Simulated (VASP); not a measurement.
Input of a VASP 6.6.1 run:

INCAR

```
PREC = Accurate
ENCUT = 520
EDIFF = 1E-6
ISMEAR = -1
SIGMA = 0.02
LREAL = F
LASPH = T
NELM = 100
ALGO = Normal
ISIF = 2
LWAVE = F
LCHARG = F
GGA = PE
NBANDS = 17
```

The input KPOINTS:

```
Automatic mesh
0
Gamma
  6 6 6
```

POSCAR

```
TePb
1.0
    0.0000000000      3.2850000000      3.2850000000
    3.2850000000      0.0000000000      3.2850000000
    3.2850000000      3.2850000000      0.0000000000
Pb Te
1 1
Direct
    0.0000000000      0.0000000000      0.0000000000
    0.5000000000      0.5000000000      0.5000000000
```

Potentials or basis: VASP PAW PBE potentials, release 64 (Pb_d, Te).

Launch:

```bash
$ cat potpaw_PBE.64/Pb_d/POTCAR potpaw_PBE.64/Te/POTCAR > POTCAR
$ mpirun -np 1 vasp_std > vasp.out
```

Predict the pressure.

-0.1 GPa.

What does it give for the band gap on the k mesh?

0.83 eV.

Caveat: spin-orbit coupling is left out, which moves the levels of the heavy elements. A k mesh can miss the band edges.

The PBE single point behind this (2 atoms in its input) took 20 s on one MPI rank of Intel Xeon Platinum 8488C (Sapphire Rapids). The host was shared with other jobs.
